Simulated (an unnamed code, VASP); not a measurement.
**WSe2 in VASP and in the unnamed code**

```
CELL_PARAMETERS angstrom
3.28778 0.00000 0.00000
-1.64389 2.84730 0.00000
0.00000 0.00000 14.89338
ATOMIC_POSITIONS crystal
W 0.66667 0.33333 0.75000
W 0.33333 0.66667 0.25000
Se 0.33333 0.66667 0.86352
Se 0.66667 0.33333 0.36352
Se 0.33333 0.66667 0.63648
Se 0.66667 0.33333 0.13648
```

Change from the starting cell: equal strain along all axes, cell held, atoms relaxed: -1.0 %.

Alike in both runs: functional PBE; k mesh 12 × 12 × 2; occupations gaussian, width 0.02 eV; no spin polarisation.

The unnamed code relaxed the structure, and its values are those at the end. VASP's run is a single point on that final structure, the one shown.

```csv
,VASP,unnamed code
version,VASP 6.6.1,unnamed code
potentials or method,"VASP PAW PBE potentials, release 64 (W_sv, Se)","scalar-relativistic, plane waves, PAW"
plane-wave cutoff (eV),520,420
valence electrons in the cell,52,92
```

```tsv
	VASP	unnamed code	unnamed code less VASP
gap on the k mesh at the Fermi level (eV)	1.37	1.37	-0.001
least direct gap on the mesh (eV)	1.64	1.65	+0.003
pressure (GPa)	1.6	1.3	-0.27
rms of the force components (eV/Å)	0.020	0.002	-0.0176
```

VASP's potentials hold 52 valence electrons a cell and the unnamed code's 92, so a difference there can come from the potentials and not from the codes. The unnamed code's warnings: stress scf threshold loose.

Neither program's run includes spin-orbit coupling.

Cost of the runs:

- unnamed code: 26 s of wall time on 1 thread of an Intel Xeon 6975P-C (Granite Rapids), started by `dft run input.yaml --threads 1 --pin off --max-ram 2560MiB --backend cpu --events-out ev --progress --plain --runs-dir out`.

Each run was timed once on a shared host, so it is rough. The unnamed code's time covers its whole relaxation, of 4 steps. The unnamed code was a development build. These times show the scale of the cost.
